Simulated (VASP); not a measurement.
# SiO2 (P4_12_12) in VASP: a series of runs

SiO2 is run at these levels: PBE, r2SCAN; tasks: electric field gradients.

All numbers are computed with VASP 6.6.1; they aren't measurements. Logs are shortened: lines on timing, memory, paths and dates and some standing lists are left out, and cuts for length are marked.

## Step 1: The cell of the first run

Symmetry: P4_12_12, No. 92, tetragonal system. Conventional cell: a = 4.908 Å, b = 4.908 Å, c = 6.784 Å, α = 90.00°, β = 90.00°, γ = 90.00°. Si (site symmetry 2) has 4 O at 1.59 to 1.61 Å within 2.1 Å. Within 2.1 Å of O (site symmetry 1) lie 2 Si at 1.59 to 1.61 Å.

## Step 2: Electric field gradients, PBE

File INCAR:

```
SYSTEM = SiO2
ALGO     = Normal         ! electronic algorithm
EDIFF    = 1E-8           ! SCF threshold, eV
ENCUT    = 520            ! plane-wave cutoff, eV
GGA      = PE             ! functional
ISIF     = 2              ! what is computed and relaxed
ISMEAR   = -1             ! smearing method
LASPH    = .True.         ! aspherical terms in the spheres
LCHARG   = .False.        ! write CHGCAR
LEFG     = .True.       
LREAL    = .False.        ! projectors in reciprocal space
LWAVE    = .False.        ! write WAVECAR
NBANDS   = 44             ! bands
NELM     = 100            ! most SCF steps
PREC     = Accurate       ! precision mode
SIGMA    = 0.02           ! smearing width, eV
```

File KPOINTS:

```
k-points
0
Gamma
  5 5 4
  0 0 0
```

File POSCAR:

```
SiO2
1.0
    4.9080000000      0.0000000000      0.0000000000
    0.0000000000      4.9080000000      0.0000000000
    0.0000000000      0.0000000000      6.7840000000
Si O
4 8
Direct
    0.3083000000      0.3083000000      0.0000000000
    0.1917000000      0.8083000000      0.2500000000
    0.6917000000      0.6917000000      0.5000000000
    0.8083000000      0.1917000000      0.7500000000
    0.2387000000      0.1161000000      0.1865000000
    0.3839000000      0.7387000000      0.4365000000
    0.7613000000      0.8839000000      0.6865000000
    0.6161000000      0.2613000000      0.9365000000
    0.7387000000      0.3839000000      0.5635000000
    0.8839000000      0.7613000000      0.3135000000
    0.2613000000      0.6161000000      0.0635000000
    0.1161000000      0.2387000000      0.8135000000
```

Potentials or basis: VASP PAW PBE potentials, release 64 (Si, O).

Started as:

```console
> cat potpaw_PBE.64/Si/POTCAR potpaw_PBE.64/O/POTCAR > POTCAR
> mpirun -np 1 vasp_std > vasp.out
```

OUTCAR:

```text
SYSTEM = SiO2
   EDIFF = 1E-8
   ENCUT = 520
   GGA = PE
   ISIF = 2
   ISMEAR = -1
   LASPH = .True.
   LREAL = .False.
   NELM = 100
   PREC = Accurate

 ion  position               nearest neighbor table
   1  0.308  0.308  0.000-   8 1.59  11 1.59   5 1.61  12 1.61   2 3.04   4 3.04   2 3.04   4 3.04

   2  0.192  0.808  0.250-   5 1.59  10 1.59   6 1.61  11 1.61   1 3.04   3 3.04   1 3.04   3 3.04

   3  0.692  0.692  0.500-   6 1.59   9 1.59   7 1.61  10 1.61   2 3.04   4 3.04   4 3.04   2 3.04

   4  0.808  0.192  0.750-   7 1.59  12 1.59   9 1.61   8 1.61   1 3.04   3 3.04   3 3.04   1 3.04

   5  0.239  0.116  0.187-   2 1.59   1 1.61
   6  0.384  0.739  0.437-   3 1.59   2 1.61
   7  0.761  0.884  0.687-   4 1.59   3 1.61
   8  0.616  0.261  0.937-   1 1.59   4 1.61
   9  0.739  0.384  0.563-   3 1.59   4 1.61
  10  0.884  0.761  0.313-   2 1.59   3 1.61
  11  0.261  0.616  0.063-   1 1.59   2 1.61
  12  0.116  0.239  0.813-   4 1.59   1 1.61

  LATTYP: Found a simple tetragonal cell.
 ALAT       =     4.9080000000
 C/A-ratio  =     1.3822330888

  Lattice vectors:

 A1 = (   4.9080000000,   0.0000000000,   0.0000000000)
 A2 = (   0.0000000000,   4.9080000000,   0.0000000000)
 A3 = (   0.0000000000,   0.0000000000,   6.7840000000)

Analysis of symmetry for initial positions (statically):
=====================================================================
 Subroutine PRICEL returns:
 Original cell was already a primitive cell.

 Routine SETGRP: Setting up the symmetry group for a
 simple tetragonal supercell.

 Subroutine GETGRP returns: Found  8 space group operations
 (whereof  2 operations were pure point group operations)
 out of a pool of 16 trial point group operations.

The static configuration has the point symmetry C_2 .
 The point group associated with its full space group is D_4 .

Analysis of symmetry for dynamics (positions and initial velocities):
=====================================================================
 Subroutine PRICEL returns:
 Original cell was already a primitive cell.

 Routine SETGRP: Setting up the symmetry group for a
 simple tetragonal supercell.

 Subroutine GETGRP returns: Found  8 space group operations
[... 1030 lines left out ...]
  energy-cutoff  :      520.00
  volume of cell :      163.42
      direct lattice vectors                 reciprocal lattice vectors
     4.908000000  0.000000000  0.000000000     0.203748981  0.000000000  0.000000000
     0.000000000  4.908000000  0.000000000     0.000000000  0.203748981  0.000000000
     0.000000000  0.000000000  6.784000000     0.000000000  0.000000000  0.147405660

 POSITION                                       TOTAL-FORCE (eV/Angst)
 -----------------------------------------------------------------------------------
      1.51314      1.51314      0.00000        -0.562951     -0.562951      0.000000
      0.94086      3.96714      1.69600         0.562951     -0.562951     -0.000000
      3.39486      3.39486      3.39200         0.562951      0.562951      0.000000
      3.96714      0.94086      5.08800        -0.562951      0.562951      0.000000
      1.17154      0.56982      1.26522        -0.016458      0.889936      0.024138
      1.88418      3.62554      2.96122        -0.889936     -0.016458      0.024138
      3.73646      4.33818      4.65722         0.016458     -0.889936      0.024138
      3.02382      1.28246      6.35322         0.889936      0.016458      0.024138
      3.62554      1.88418      3.82278        -0.016458     -0.889936     -0.024138
      4.33818      3.73646      2.12678        -0.889936      0.016458     -0.024138
      1.28246      3.02382      0.43078         0.016458      0.889936     -0.024138
      0.56982      1.17154      5.51878         0.889936     -0.016458     -0.024138
 -----------------------------------------------------------------------------------
    total drift:                                0.000000     -0.000000      0.000000

  FREE ENERGIE OF THE ION-ELECTRON SYSTEM (eV)
  ---------------------------------------------------
  free  energy   TOTEN  =       -94.5866914576 eV

  energy  without entropy=      -94.5866914576  energy(sigma->0) =      -94.58669146

 Electric field gradients (V/A^2)
---------------------------------------------------------------------
 ion       V_xx      V_yy      V_zz      V_xy      V_xz      V_yz
---------------------------------------------------------------------
   1      -3.415    -3.415     6.831     5.203     6.385    -6.385
   2      -3.415    -3.415     6.831    -5.203     6.385     6.385
   3      -3.415    -3.415     6.831     5.203    -6.385     6.385
   4      -3.415    -3.415     6.831    -5.203    -6.385    -6.385
   5     -45.203    40.718     4.485    20.731   -14.119   -52.718
   6      40.718   -45.203     4.485   -20.731    52.718   -14.119
   7     -45.203    40.718     4.485    20.731    14.119    52.718
   8      40.718   -45.203     4.485   -20.731   -52.718    14.119
   9     -45.203    40.718     4.485   -20.731    14.119   -52.718
  10      40.718   -45.203     4.485    20.731   -52.718   -14.119
  11     -45.203    40.718     4.485   -20.731   -14.119    52.718
  12      40.718   -45.203     4.485    20.731    52.718    14.119
---------------------------------------------------------------------

 Electric field gradients after diagonalization (V/A^2)
 (convention: |V_zz| > |V_xx| > |V_yy|)
----------------------------------------------------------------------
 ion       V_xx      V_yy      V_zz     asymmetry (V_yy - V_xx)/ V_zz
----------------------------------------------------------------------
   1      10.989     1.787   -12.776       0.720
   2      10.989     1.787   -12.776       0.720
   3      10.989     1.787   -12.776       0.720
   4      10.989     1.787   -12.776       0.720
   5     -50.116   -33.125    83.241       0.204
   6     -50.116   -33.125    83.241       0.204
   7     -50.116   -33.125    83.241       0.204
   8     -50.116   -33.125    83.241       0.204
   9     -50.116   -33.125    83.241       0.204
  10     -50.116   -33.125    83.241       0.204
  11     -50.116   -33.125    83.241       0.204
  12     -50.116   -33.125    83.241       0.204
----------------------------------------------------------------------

           NMR quadrupolar parameters

 Cq : quadrupolar parameter    Cq=e*Q*V_zz/h
 eta: asymmetry parameters     (V_yy - V_xx)/ V_zz
 Q  : nuclear electric quadrupole moment in mb (millibarn)
----------------------------------------------------------------------
 ion       Cq(MHz)       eta       Q (mb)
----------------------------------------------------------------------
   1      -0.031       0.720       1.000
   2      -0.031       0.720       1.000
   3      -0.031       0.720       1.000
   4      -0.031       0.720       1.000
   5       0.201       0.204       1.000
   6       0.201       0.204       1.000
   7       0.201       0.204       1.000
   8       0.201       0.204       1.000
   9       0.201       0.204       1.000
  10       0.201       0.204       1.000
  11       0.201       0.204       1.000
  12       0.201       0.204       1.000
----------------------------------------------------------------------
```

OSZICAR:

```text
N       E                     dE             d eps       ncg     rms          rms(c)
DAV:   1     0.400614277638E+03    0.40061E+03   -0.33387E+04  1584   0.134E+03
DAV:   2    -0.782407635668E+02   -0.47886E+03   -0.46217E+03  2004   0.314E+02
DAV:   3    -0.107357407512E+03   -0.29117E+02   -0.28984E+02  1920   0.825E+01
DAV:   4    -0.107724515036E+03   -0.36711E+00   -0.36643E+00  2008   0.102E+01
DAV:   5    -0.107730797259E+03   -0.62822E-02   -0.62782E-02  1940   0.131E+00    0.303E+01
DAV:   6    -0.945914610815E+02    0.13139E+02   -0.49088E+01  1852   0.326E+01    0.145E+01
DAV:   7    -0.945827758936E+02    0.86852E-02   -0.15087E+00  1936   0.514E+00    0.521E+00
DAV:   8    -0.945714589299E+02    0.11317E-01   -0.82393E-02  1908   0.175E+00    0.200E+00
DAV:   9    -0.945842908712E+02   -0.12832E-01   -0.41665E-02  1820   0.119E+00    0.355E-01
DAV:  10    -0.945866584271E+02   -0.23676E-02   -0.39576E-03  1796   0.305E-01    0.105E-01
DAV:  11    -0.945866729993E+02   -0.14572E-04   -0.79801E-04  1896   0.151E-01    0.148E-02
DAV:  12    -0.945866870348E+02   -0.14035E-04   -0.26130E-05  1916   0.258E-02    0.127E-02
DAV:  13    -0.945866908529E+02   -0.38180E-05   -0.62510E-06  1784   0.128E-02    0.521E-03
DAV:  14    -0.945866914600E+02   -0.60710E-06   -0.99363E-07  1968   0.511E-03    0.143E-03
DAV:  15    -0.945866914797E+02   -0.19753E-07   -0.61382E-08  1664   0.138E-03    0.560E-04
DAV:  16    -0.945866914613E+02    0.18419E-07   -0.22118E-09  1420   0.268E-04    0.200E-04
DAV:  17    -0.945866914576E+02    0.36562E-08   -0.10371E-09  1060   0.174E-04
   1 F= -.94586691E+02 E0= -.94586691E+02  d E =-.328405E-11
```

stdout:

```text
POSCAR found type information on POSCAR SiO
 POSCAR found :  2 types and      12 ions
 scaLAPACK will be used
 LDA part: xc-table for (Slater+PW92), standard interpolation
 POSCAR, INCAR and KPOINTS ok, starting setup
 FFT: planning ... GRIDC
 FFT: planning ... GRID_SOFT
 FFT: planning ... GRID
 WAVECAR not read
 entering main loop
ion   1

ion   2

ion   3

ion   4

ion   5
     0.0000293    -4.5005428    11.2482407    -1.1807326     2.8917606     8.8327794
     0.0000403    -4.5005428    11.2482406    -1.1807326     2.8917606     8.8327793
     0.0000555    -4.5005427    11.2482404    -1.1807326     2.8917605     8.8327791
     0.0000765    -4.5005426    11.2482401    -1.1807325     2.8917604     8.8327789
[... 72 lines left out ...]
ion  12
     0.0000293    -4.5005428    -2.8917606    -1.1807326   -11.2482407    -8.8327794
     0.0000403    -4.5005428    -2.8917606    -1.1807326   -11.2482406    -8.8327793
     0.0000555    -4.5005427    -2.8917605    -1.1807326   -11.2482404    -8.8327791
     0.0000765    -4.5005426    -2.8917604    -1.1807325   -11.2482401    -8.8327789

     0.0000293   -16.6176746   -11.0693404    -3.5417980   -42.0152161   -33.5602129
     0.0000403   -16.6176715   -11.0693383    -3.5417974   -42.0152083   -33.5602067
     0.0000555   -16.6176663   -11.0693347    -3.5417963   -42.0151950   -33.5601959
     0.0000765   -16.6176575   -11.0693288    -3.5417946   -42.0151726   -33.5601780
```

Run time: 95 s. Hardware: 1 thread of AMD EPYC 9R45 (Zen 5), shared host; peak memory 0.27 GiB.

Results:

```
Free energy                             : -94.5867 eV
Pressure                                : 9.7 GPa
Largest force                           : 0.890 eV/Å
Band gap on the k mesh                  : 5.88 eV
Largest electric field gradient by atom : Si -12.8; O +83.2 V/Å²
```

Forces on the atoms (eV/Å):
```
Si  -0.563 -0.563  0.000
Si   0.563 -0.563  0.000
Si   0.563  0.563  0.000
Si  -0.563  0.563  0.000
O   -0.016  0.890  0.024
O   -0.890 -0.016  0.024
O    0.016 -0.890  0.024
O    0.890  0.016  0.024
O   -0.016 -0.890 -0.024
O   -0.890  0.016 -0.024
O    0.016  0.890 -0.024
O    0.890 -0.016 -0.024
```

Stress tensor (GPa, compression positive):
```
10.90  0.00  0.00
 0.00 10.90  0.00
 0.00  0.00  7.34
```

Electric field gradients, principal values (V/Å²):
| atom | least | middle | greatest (by size) |
| --- | --- | --- | --- |
| 1 Si | 1.787 | 10.989 | -12.776 |
| 2 Si | 1.787 | 10.989 | -12.776 |
| 3 Si | 1.787 | 10.989 | -12.776 |
| 4 Si | 1.787 | 10.989 | -12.776 |
| 5 O | -33.125 | -50.116 | 83.241 |
| 6 O | -33.125 | -50.116 | 83.241 |
| 7 O | -33.125 | -50.116 | 83.241 |
| 8 O | -33.125 | -50.116 | 83.241 |
| 9 O | -33.125 | -50.116 | 83.241 |
| 10 O | -33.125 | -50.116 | 83.241 |
| 11 O | -33.125 | -50.116 | 83.241 |
| 12 O | -33.125 | -50.116 | 83.241 |

Caveat: the cell stands under pressure; without QUAD_EFG the Cq values of the log hold for a quadrupole moment of 1 mb, not for the nuclei. A k mesh can miss the band edges.

(Part 1 of 3 ends here.)
